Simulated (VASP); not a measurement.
# MnSb (Fm-3m) in VASP: a series of runs

Aim: see how the results for MnSb move with the level of theory and the settings. Levels: PBE, r2SCAN. Tasks: relaxation of cell and atoms, single point.

Everything below comes from runs of VASP 6.6.1. Logs are shortened: lines on timing, memory, paths and dates and some standing lists are left out, and cuts for length are marked.

## (1) The cell of the first run

It takes space group Fm-3m (No. 225, cubic). Conventional cell: a = 5.590 Å, b = 5.590 Å, c = 5.590 Å, α = 90.00°, β = 90.00°, γ = 90.00°. Mn (site symmetry m-3m) has 6 Sb at 2.80 Å within 3.7 Å. Within 3.7 Å of Sb (site symmetry m-3m) lie 6 Mn at 2.80 Å.

## (2) Relaxation of cell and atoms, PBE

The input, INCAR:

```
  PREC = Accurate
  ENCUT = 600
  EDIFF = 1E-7
  ISMEAR = 0
  SIGMA = 0.1
  LREAL = False
  LASPH = True
  NELM = 80
  ALGO = Normal
  ISIF = 3
  LWAVE = False
  LCHARG = False
  GGA = PE
  IBRION = 2
  NSW = 80
  EDIFFG = -0.01
```

The input, KPOINTS:

```
regular mesh
0
Gamma
  14 14 14
```

The input, POSCAR:

```
MnSb
1.0
    0.0000000000      2.7950160000      2.7950160000
    2.7950160000      0.0000000000      2.7950160000
    2.7950160000      2.7950160000      0.0000000000
Mn Sb
1 1
Direct
    0.0000000000      0.0000000000      0.0000000000
    0.5000000000      0.5000000000      0.5000000000
```

Potentials or basis: VASP PAW PBE potentials, release 64 (Mn_pv, Sb).

The run is started by

```bash
> cat potpaw_PBE.64/Mn_pv/POTCAR potpaw_PBE.64/Sb/POTCAR > POTCAR
> mpirun -np 1 vasp_std > vasp.out
```

OUTCAR:

```text
PREC = Accurate
   ENCUT = 600
   EDIFF = 1E-7
   ISMEAR = 0
   LREAL = False
   LASPH = True
   NELM = 80
   ISIF = 3
   GGA = PE
   IBRION = 2
   NSW = 80
   EDIFFG = -0.01

 ion  position               nearest neighbor table
   1  0.000  0.000  0.000-   2 2.80   2 2.80   2 2.80   2 2.80   2 2.80   2 2.80
   2  0.500  0.500  0.500-   1 2.80   1 2.80   1 2.80   1 2.80   1 2.80   1 2.80

  LATTYP: Found a face centered cubic cell.
 ALAT       =     5.5900320000

  Lattice vectors:

 A1 = (   0.0000000000,   2.7950160000,   2.7950160000)
 A2 = (   2.7950160000,   0.0000000000,   2.7950160000)
 A3 = (   2.7950160000,   2.7950160000,   0.0000000000)

Analysis of symmetry for initial positions (statically):
=====================================================================
 Subroutine PRICEL returns:
 Original cell was already a primitive cell.

 Routine SETGRP: Setting up the symmetry group for a
 face centered cubic supercell.

 Subroutine GETGRP returns: Found 48 space group operations
 (whereof 48 operations were pure point group operations)
 out of a pool of 48 trial point group operations.

The static configuration has the point symmetry O_h .

Analysis of symmetry for dynamics (positions and initial velocities):
=====================================================================
 Subroutine PRICEL returns:
 Original cell was already a primitive cell.

 Routine SETGRP: Setting up the symmetry group for a
 face centered cubic supercell.

 Subroutine GETGRP returns: Found 48 space group operations
 (whereof 48 operations were pure point group operations)
 out of a pool of 48 trial point group operations.

The dynamic configuration has the point symmetry O_h .

 Subroutine INISYM returns: Found 48 space group operations
 (whereof 48 operations are pure point group operations),
 and found     1 'primitive' translations

----------------------------------------------------------------------------------------

                                     Primitive cell

  volume of cell :      43.6700

  direct lattice vectors                    reciprocal lattice vectors
     0.000000000  2.795016000  2.795016000    -0.178889853  0.178889853  0.178889853
     2.795016000  0.000000000  2.795016000     0.178889853 -0.178889853  0.178889853
     2.795016000  2.795016000  0.000000000     0.178889853  0.178889853 -0.178889853

  length of vectors
     3.952749534  3.952749534  3.952749534     0.309846314  0.309846314  0.309846314

  position of ions in fractional coordinates (direct lattice)
     0.000000000  0.000000000  0.000000000
     0.500000000  0.500000000  0.500000000

  ion indices of the primitive-cell ions
   primitive index   ion index
                 1           1
                 2           2

----------------------------------------------------------------------------------------

 KPOINTS: regular mesh

Automatic generation of k-mesh.
 Grid dimensions read from file:
 generate k-points for:   14   14   14

 Generating k-lattice:

  Cartesian coordinates                     Fractional coordinates (reciprocal lattice)
    -0.012777847  0.012777847  0.012777847     0.071428571  0.000000000  0.000000000
     0.012777847 -0.012777847  0.012777847     0.000000000  0.071428571  0.000000000
     0.012777847  0.012777847 -0.012777847     0.000000000  0.000000000  0.071428571

  Length of vectors
     0.022131880  0.022131880  0.022131880

  Shift w.r.t. Gamma in fractional coordinates (k-lattice)
     0.000000000  0.000000000  0.000000000

 Subroutine IBZKPT returns following result:
 ===========================================

 Found    104 irreducible k-points:

 Following reciprocal coordinates:
            Coordinates               Weight
  0.000000  0.000000  0.000000      1.000000
  0.071429  0.000000  0.000000      8.000000
  0.142857  0.000000  0.000000      8.000000
  0.214286  0.000000  0.000000      8.000000
  0.285714  0.000000  0.000000      8.000000
  0.357143  0.000000  0.000000      8.000000
[... 16 lines left out ...]
  0.214286  0.142857  0.000000     24.000000
  0.285714  0.142857  0.000000     24.000000
 [... further k-points ...]
   k-points           NKPTS =    104   k-points in BZ     NKDIM =    104   number of bands    NBANDS=     13
   number of dos      NEDOS =    301   number of ions     NIONS =      2
   total plane-waves  NPLWV =  32768
   dimension x,y,z NGX =    32 NGY =   32 NGZ =   32
   dimension x,y,z NGXF=    64 NGYF=   64 NGZF=   64
   ions per type =               1   1
   NGX,Y,Z   is equivalent  to a cutoff of  13.46, 13.46, 13.46 a.u.
   NGXF,Y,Z  is equivalent  to a cutoff of  26.92, 26.92, 26.92 a.u.
 SYSTEM =  unknown system
   PREC   = accura    normal or accurate (medium, high low for compatibility)
   ISTART =      0    job   : 0-new  1-cont  2-samecut
   ICHARG =      2    charge: 1-file 2-atom 10-const
   ISPIN  =      1    spin polarized calculation?
   LNONCOLLINEAR =      F non collinear calculations
   LSORBIT =      F    spin-orbit coupling
   LASPH  =      T    aspherical Exc in radial PAW
   ENCUT  =  600.0 eV  44.10 Ry    6.64 a.u.   7.89  7.89  7.89*2*pi/ulx,y,z
   NELM   =     80;   NELMIN=  2; NELMDL= -5     # of ELM steps
   EDIFF  = 0.1E-06   stopping-criterion for ELM
   LREAL  =      F    real-space projection
   EDIFFG = -.1E-01   stopping-criterion for IOM
   NSW    =     80    number of steps for IOM
   IBRION =      2    ionic relax: 0-MD 1-quasi-New 2-CG
   NFREE  =      1    steps in history (QN), initial steepest desc. (CG)
   ISIF   =      3    stress and relaxation
   ISYM   =      2    0-nonsym 1-usesym 2-fastsym
   POTIM  = 0.5000    time-step for ionic-motion
   TEBEG  =    0.0;   TEEND  =   0.0 temperature during run
   PSTRESS=    0.0 pullay stress
   NELECT =      18.0000    total number of electrons
   NUPDOWN=      -1.0000    fix difference up-down
   EMIN   =  10.00;   EMAX   =-10.00  energy-range for DOS
   EFERMI =   0.00;   METHOD = LEGACY
   ISMEAR =     0;   SIGMA  =   0.10  broadening in eV -4-tet -1-fermi 0-gaus
   EFERMI_NEDOS =   21; number of points for ismear=-14 and -15
   IALGO  =     38    algorithm
   IMIX   =      4    mixing-type and parameters
     AMIX     =   0.40;   BMIX     =  1.00
     AMIX_MAG =   1.60;   BMIX_MAG =  1.00
  volume/ion in A,a.u.               =      21.83       147.35
  Fermi-wavevector in a.u.,A,eV,Ry     =   1.218348  2.302344 20.196106  1.484372
  Thomas-Fermi vector in A             =   2.353638
   LORBIT       =      0    0 simple, 1 ext, 2 COOP (PROOUT), +10 PAW based schemes
   GGA     = PE    functional components
   LHFCALC =     F    Hartree Fock is set to
   AEXX    =    0.0000 exact exchange contribution
   IVDW    =     0    specifies the selected vdW correction
   LEPSILON=     F    determine dielectric tensor
   LRPA    =     F    only Hartree local field effects (RPA)
 conjugate gradient relaxation of ions
 non-spin polarized calculation
 Gauss-broadening in eV      SIGMA  =   0.10
  energy-cutoff  :      600.00
  volume of cell :       43.67
 maximum number of plane-waves:      1472
   NGX = 15   NGY = 15   NGZ = 15

--------------------------------------- Ionic step        1  -------------------------------------------

 number of electron      17.9999999 magnetization

 Free energy of the ion-electron system (eV)
  ---------------------------------------------------
  ext. energy  EPLUGINS =         0.00000000
  ---------------------------------------------------
  free energy    TOTEN  =       -11.31841088 eV

  energy without entropy =      -11.28377797  energy(sigma->0) =      -11.30109442

------------------------ aborting loop because EDIFF is reached ----------------------------------------

  FORCE on cell =-STRESS in cart. coord.  units (eV):
  Direction    XX          YY          ZZ          XY          YZ          ZX
  --------------------------------------------------------------------------------------
  -------------------------------------------------------------------------------------
  Total       -3.8313753     -3.8313753     -3.8313753     -0.0000000      0.0000000     -0.0000000
  in kB     -140.5666811   -140.5666811   -140.5666811     -0.0000000      0.0000000     -0.0000000
  external PRESSURE =    -140.5666811 kB  Pullay stress =       0.0000000 kB
[... 21 lines left out ...]
  energy  without entropy=      -11.2837779672  energy(sigma->0) =      -11.30109442

--------------------------------------- Ionic step        2  -------------------------------------------

 number of electron      18.0000000 magnetization

 E-fermi :  10.9311     XC(G=0): -12.0334

 val. band max:       10.9075747863   @ k =  -0.4286   0.4286   0.0000
 cond. band min:      10.9596387300   @ k =  -0.2857   0.5000   0.2143
 fundamental gap:      0.0520639436
 Fermi energy:        10.9310862534

 k-point     1 :       0.0000    0.0000    0.0000
  band No.  band energies     occupation
      1     -36.5633      2.00000
      2     -36.5633      2.00000
      3     -36.5633      2.00000
      4      -2.2006      2.00000
      5       9.7912      2.00000
      6       9.7912      2.00000
      7       9.7912      2.00000
      8      10.1167      2.00000
      9      10.1167      2.00000
     10      13.5426      0.00000
     11      13.5426      0.00000
     12      13.5426      0.00000
     13      19.2332      0.00000
[... 509 lines left out ...]
  energy  without entropy=      -11.7045438940  energy(sigma->0) =      -11.71412322

--------------------------------------- Ionic step        6  -------------------------------------------

 number of electron      18.0000009 magnetization

 Free energy of the ion-electron system (eV)
  ---------------------------------------------------
  ext. energy  EPLUGINS =         0.00000000
  ---------------------------------------------------
  free energy    TOTEN  =       -11.72375633 eV

  energy without entropy =      -11.70472761  energy(sigma->0) =      -11.71424197

 E-fermi :   9.5467     XC(G=0): -11.5458

 val. band max:        9.5388960578   @ k =  -0.4286   0.4286   0.0000
 cond. band min:       9.5834450397   @ k =  -0.2857   0.5000   0.2143
 fundamental gap:      0.0445489819
 Fermi energy:         9.5467284671

 k-point     1 :       0.0000    0.0000    0.0000
  band No.  band energies     occupation
      1     -37.9625      2.00000
      2     -37.9625      2.00000
      3     -37.9625      2.00000
      4      -2.8646      2.00000
      5       8.5890      2.00000
      6       8.5890      2.00000
      7       8.5890      2.00000
      8       8.8226      2.00000
      9       8.8226      2.00000
     10      11.7653      0.00000
     11      11.7653      0.00000
     12      11.7653      0.00000
     13      17.8704      0.00000
[... 397 lines left out ...]
  FREE ENERGIE OF THE ION-ELECTRON SYSTEM (eV)
  ---------------------------------------------------
  free  energy   TOTEN  =       -11.7237563268 eV

  energy  without entropy=      -11.7047276123  energy(sigma->0) =      -11.71424197

 reached required accuracy - stopping structural energy minimisation
```

It took 2.2 min on 1 thread of Intel Xeon 6975P-C (Granite Rapids), shared host; peak memory 0.24 GiB.

What came out:

```
Free energy                           : -11.7238 eV
Relaxed volume                        : 17.99 Å³/atom
Relaxed cell                          : a = 3.706 Å, b = 3.706 Å, c = 3.706 Å, α = 60.00°, β = 60.00°, γ = 60.00°
Space group after relaxing (to 0.1 Å) : Fm-3m (No. 225)
Energy gained by relaxing             : 202.7 meV/atom
Ionic steps                           : 6
Pressure after relaxing               : 0.0 GPa
Band gap on the k mesh                : zero (filled and empty bands touch)
```

Step by step:
```
step  energy change (eV)  largest force (eV/Å)  pressure (GPa)  volume (Å³)
   1              0.0000                0.0000          -14.06        43.67
   2             -0.2732                0.0000           13.89        32.65
   3             -0.4053                0.0000           -0.15        36.03
   4             -0.4053                0.0000            0.31        35.89
   5             -0.4053                0.0000           -0.23        36.06
   6             -0.4053                0.0000            0.01        35.98
```

Final structure:
```xyz
2
Lattice="0.0000 2.6204 2.6204 2.6204 0.0000 2.6204 2.6204 2.6204 0.0000" Properties=species:S:1:pos:R:3 pbc="T T T"
Mn    0.0000    0.0000    0.0000
Sb    2.6204    2.6204    2.6204
```

Caveat: the volume moved by over 15 % at a fixed basis, so the end points are rough; spin-orbit coupling is left out, which moves the levels of the heavy elements; the run has no spin polarisation.

## (3) Single point, PBE, collinear spin, ferromagnetic start

This run uses another cell than the first one, of 21.69 Å³/atom.

The input, INCAR:

```
PREC = Accurate
ENCUT = 520
EDIFF = 1E-6
ISMEAR = 0
SIGMA = 0.1
LREAL = False
LASPH = True
NELM = 150
ALGO = Normal
ISIF = 2
LWAVE = False
LCHARG = False
ISPIN = 2
MAGMOM = 4 0
LORBIT = 11
LMAXMIX = 4
GGA = PE
NBANDS = 20
```

KPOINTS is that of step 2.

The input, POSCAR:

```
MnSb
1.0
    0.0000000000      2.7886416284      2.7886416284
    2.7886416284      0.0000000000      2.7886416284
    2.7886416284      2.7886416284      0.0000000000
Mn Sb
1 1
Direct
    0.0000000000      0.0000000000      0.0000000000
    0.5000000000      0.5000000000      0.5000000000
```

Potentials or basis: VASP PAW PBE potentials, release 64 (Mn_pv, Sb).

The run is started by

```bash
> cat potpaw_PBE.64/Mn_pv/POTCAR potpaw_PBE.64/Sb/POTCAR > POTCAR
> mpirun -np 1 vasp_std > vasp.out
```

It took 2 min on 1 thread of Intel Xeon 6975P-C (Granite Rapids), shared host; peak memory 0.28 GiB.

The run converged. Its results:

- Free energy: -12.8560 eV
- Pressure: 0.0 GPa
- Net moment: 3.82 μB per cell
- Site moments: Mn +3.74; Sb -0.10 μB
- Valence electrons inside the program's atomic spheres: Mn 11.47; Sb 2.48

Levels at points of the mesh, in eV from the Fermi level:
Spin up:
```tsv
k point	band 9	band 10	band 11	band 12	band 13	band 14
(0.00, 0.00, 0.00)	-2.82	1.30	1.30	1.30	5.02	8.12
(0.50, 0.00, 0.00)	-2.69	-2.36	2.75	2.75	4.00	4.83
(0.50, 0.50, 0.00)	-2.59	-1.74	-1.53	-1.53	0.92	4.83
```
Spin down:
```csv
k point,band 4,band 5,band 6,band 7,band 8,band 9,band 10,band 11
"(0.00, 0.00, 0.00)",-11.49,0.11,0.11,0.23,0.23,0.23,1.30,1.30
"(0.50, 0.00, 0.00)",-9.41,-5.57,-1.88,-1.88,0.90,0.90,1.11,4.13
"(0.50, 0.50, 0.00)",-9.03,-4.60,-1.41,-1.41,-0.74,0.43,0.96,1.19
```

Caveat: spin-orbit coupling is left out, which moves the levels of the heavy elements; a cell with one magnetic atom can't hold antiferromagnetic order, which such compounds often take.

## (4) Single point, r2SCAN, collinear spin, ferromagnetic start

The input, POSCAR:

```
MnSb
1.0
    0.0000000000      2.7950160000      2.7950160000
    2.7950160000      0.0000000000      2.7950160000
    2.7950160000      2.7950160000      0.0000000000
Mn Sb
1 1
Direct
    0.0000000000      0.0000000000      0.0000000000
    0.5000000000      0.5000000000      0.5000000000
```

The input, INCAR.step1:

```
SYSTEM = MnSb
PREC     = Accurate       ! precision mode
ENCUT    = 520            ! plane-wave cutoff, eV
ISMEAR   = 0              ! smearing method
SIGMA    = 0.1            ! smearing width, eV
LREAL    = .FALSE.        ! projectors in reciprocal space
LASPH    = .TRUE.         ! aspherical terms in the spheres
NELM     = 150            ! most SCF steps
ISPIN    = 2              ! spin polarisation
MAGMOM   = 4 0            ! initial moments
LMAXMIX  = 4              ! l up to which the mixer works
NBANDS   = 20             ! bands
GGA      = PE             ! functional
ALGO     = Normal         ! electronic algorithm
EDIFF    = 1E-4           ! SCF threshold, eV
LWAVE    = .TRUE.         ! write WAVECAR
LCHARG   = .FALSE.        ! write CHGCAR
```

The input, INCAR.step2:

```
SYSTEM = MnSb
PREC     = Accurate       ! precision mode
ENCUT    = 520            ! plane-wave cutoff, eV
EDIFF    = 1E-7           ! SCF threshold, eV
ISMEAR   = 0              ! smearing method
SIGMA    = 0.1            ! smearing width, eV
LREAL    = .FALSE.        ! projectors in reciprocal space
LASPH    = .TRUE.         ! aspherical terms in the spheres
NELM     = 150            ! most SCF steps
ALGO     = Normal         ! electronic algorithm
ISIF     = 2              ! what is computed and relaxed
LWAVE    = .FALSE.        ! write WAVECAR
LCHARG   = .FALSE.        ! write CHGCAR
ISPIN    = 2              ! spin polarisation
MAGMOM   = 4 0            ! initial moments
LORBIT   = 11             ! projections on sites
LMAXMIX  = 4              ! l up to which the mixer works
METAGGA  = R2SCAN         ! meta-GGA
LMIXTAU  = .TRUE.       
NBANDS   = 20             ! bands
ISTART   = 1
```

The input, KPOINTS:

```
regular mesh
0
G
  14 14 14
  0 0 0
```

The run is started by

```bash
> cat potpaw_PBE.64/Mn_pv/POTCAR potpaw_PBE.64/Sb/POTCAR > POTCAR
> cp INCAR.step1 INCAR
> mpirun -np 1 vasp_std > vasp.out
> cp INCAR.step2 INCAR
> mpirun -np 1 vasp_std > vasp.out
```

It took 8.7 min on 1 thread of Intel Xeon 6975P-C (Granite Rapids), shared host; peak memory 0.3 GiB.

Results (log left out):

| Quantity | Value |
| --- | --- |
| Free energy | -40.8286 eV |
| Pressure | 1.7 GPa |
| Band gap on the k mesh | zero (filled and empty bands overlap) |
| Net moment | 4.02 μB per cell |
| Site moments | Mn +4.07; Sb -0.18 μB |
| Valence electrons inside the program's atomic spheres | Mn 11.43; Sb 2.51 |

Levels at points of the mesh, in eV from the Fermi level:
Spin up:
```tsv
k point	band 7	band 8	band 9	band 10	band 11	band 12	band 13	band 14	band 15	band 16
(0.00, 0.00, 0.00)	-3.90	-3.61	-3.61	1.38	1.38	1.38	5.42	8.36	8.36	8.36
(0.50, 0.00, 0.00)	-4.43	-3.55	-3.55	-3.13	2.65	2.65	4.36	4.95	4.95	8.17
(0.50, 0.50, 0.00)	-3.47	-3.47	-3.44	-2.44	-1.59	-1.59	0.84	4.94	13.07	13.07
```
Spin down:
```tsv
k point	band 3	band 4	band 5	band 6	band 7	band 8	band 9	band 10	band 11	band 12
(0.00, 0.00, 0.00)	-47.45	-12.09	0.61	0.61	0.93	0.93	0.93	1.17	1.17	1.17
(0.50, 0.00, 0.00)	-47.45	-9.90	-5.83	-1.86	-1.86	1.70	1.70	1.93	4.63	4.63
(0.50, 0.50, 0.00)	-47.45	-9.48	-4.90	-1.65	-1.65	-0.18	0.98	1.46	2.05	2.05
```

Caveat: the PAW data sets were made with another functional, which shifts forces and pressure a little; spin-orbit coupling is left out, which moves the levels of the heavy elements; a cell with one magnetic atom can't hold antiferromagnetic order, which such compounds often take.

## (5) Summary

```csv
task,level,spin,cell,cutoff (eV),gap on the mesh (eV),pressure (GPa),moment (μB)
relaxation of cell and atoms,PBE,off,"relaxed from a = 3.953 Å, angles 60.0°, 2 atoms",600,none,0.0,-
single point,PBE,"collinear, ferromagnetic start","a = 3.944 Å, angles 60.0°, 2 atoms",520,none,0.0,3.82
single point,r2SCAN,"collinear, ferromagnetic start","a = 3.953 Å, angles 60.0°, 2 atoms",520,none,1.7,4.02
```

Alike in all rows: potentials or basis VASP PAW PBE potentials, release 64 (Mn_pv, Sb); k mesh 14 × 14 × 14; smearing gaussian 0.1 eV.

Caveats: spin-orbit coupling is left out, which moves the levels of the heavy elements; a cell with one magnetic atom can't hold antiferromagnetic order, which such compounds often take (at least some runs); the volume moved by over 15 % at a fixed basis, so the end points are rough (at least some runs); the PAW data sets were made with another functional, which shifts forces and pressure a little (at least some runs).

Total energies depend on the potentials used, so only differences within one code and one set of settings carry meaning.
